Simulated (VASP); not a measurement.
Wanted: the native input for a VASP 6.6.1 run.

| Item | Value |
| --- | --- |
| Task | single point |
| Functional | LDA |
| Potentials or basis | VASP PAW LDA potentials, release 64 (Ga_d, As, H) |
| Cutoff | 400 eV |
| k mesh | 1 × 1 × 1, shifted |
| Occupations | fermi-dirac, width 0.01 eV |
| Spin | collinear spin |
| Fixed moment | 2 μB |
| Dipole correction | no |
| Further INCAR settings | LREAL = Auto; ALGO = Normal; EDIFF = 1e-06; NBANDS = 164 |

The structure of Ga15As16H (a cell with a defect) (V_Ga-H) lies in POSCAR:

```
Ga15As16H
1.0
   -5.6649742041      5.6649742041     -5.6649742041
    5.6649742041      5.6649742041      5.6649742041
    5.6649742041     -5.6649742041     -5.6649742041
Ga As H
15 16 1
Direct
    0.0088238513      0.0037403997      0.0076586292
    0.0011042216      0.2485958395      0.7575458941
    0.0011881490      0.5057081094      0.5003954910
    0.0087927933      0.7558304970      0.2554688689
    0.2537937178      0.0008383658      0.7451233264
    0.2535329555      0.4931822676      0.2524788077
    0.2499214779      0.7483687668      0.0001445998
    0.4962089899     -0.0008372250      0.5003707995
    0.4961670295      0.2484829088      0.2509918896
    0.5013310962      0.4965006450     -0.0069754933
    0.5014465174      0.7411804394      0.7483616096
    0.7443500902     -0.0083862440      0.2433476459
    0.7501564093      0.2486682434      0.0007082256
    0.7456619289      0.4979078401      0.7496997370
    0.7501787176      0.7490599249      0.5004884232
    0.0041597574     -0.0017093893      0.7511704548
   -0.0192117700      0.2487354745      0.5005461677
    0.0039277349      0.4993210043      0.2500615557
    0.0003027991      0.7483041966      0.0000611558
    0.2544155476      0.0172280158      0.5001852699
    0.2544079017      0.2483904434      0.2691277910
    0.2542205847      0.4989327556      0.0015523218
    0.2542838402      0.7497735446      0.7507262688
    0.4999467193     -0.0019745115      0.2498615661
    0.5006460387      0.2487106706      0.0007596393
    0.4859342233      0.4800274935      0.7318524463
    0.5004625717      0.7487569354      0.5003795130
    0.7532110953     -0.0021627674     -0.0008244145
    0.7502407669      0.2485392452      0.7509135913
    0.7502543522      0.4992346554      0.5003019824
    0.7532312885      0.7474080069      0.2496345940
    0.1349794484      0.2486657386      0.5006685547
```

One way to write it, as run:

INCAR

```
PREC     = Accurate       # precision mode
ENCUT    = 400            # plane-wave cutoff, eV
EDIFF    = 1E-6           # SCF threshold, eV
ISMEAR   = -1             # smearing method
SIGMA    = 0.01           # smearing width, eV
LREAL    = Auto         
LASPH    = T              # aspherical terms in the spheres
NELM     = 200            # most SCF steps
ALGO     = Normal         # electronic algorithm
ISIF     = 2              # what is computed and relaxed
LWAVE    = F              # write WAVECAR
LCHARG   = F              # write CHGCAR
ISPIN    = 2              # spin polarisation
MAGMOM   = 0.02 0 0 0.02 0.02 0.02 0.01 0.01 0.01 0.02 0.02 0 0.01 0.01 0.01 0.04 0.01 0.04 0.03 0.2 0.2 0.04 0.04 0.01 0.03 0.2 0.03 0.04 0.01 0.01 0.04 0 # initial moments
LORBIT   = 11             # projections on sites
NUPDOWN  = 2.0            # fixed moment
NBANDS   = 164            # bands
GGA_COMPAT= F
```

KPOINTS

```
Automatic mesh
0
Gamma
  1 1 1
  0.25 0.25 0.25
```

Potentials or basis: VASP PAW LDA potentials, release 64 (Ga_d, As, H).

Run with:

```console
$ cat potpaw_LDA.64/Ga_d/POTCAR potpaw_LDA.64/As/POTCAR potpaw_LDA.64/H/POTCAR > POTCAR
$ mpirun -np 1 vasp_std > vasp.out
```

It gave:

```json
{
  "Pressure": "-2.4 GPa",
  "Largest force": "0.300 eV/Å",
  "Net moment": "2.00 μB per cell",
  "Site moments": "Ga +0.02, +0.00, +0.01; As +0.04, +0.03, +0.19, +0.01; H -0.00 μB",
  "Valence electrons inside the program's atomic spheres": "Ga 11.67, 11.69, 11.68; As 2.83, 2.89, 2.84, 2.77, 2.85; H 0.53"
}
```

Caveat: the k points lie up to 0.78 Å⁻¹ apart; the total moment is fixed, so each spin has its own Fermi level.

Run time: 2.9 min on 1 thread of Intel(R) Xeon(R) 6975P-C (Granite Rapids), with other jobs on the host, peak memory 0.52 GiB.
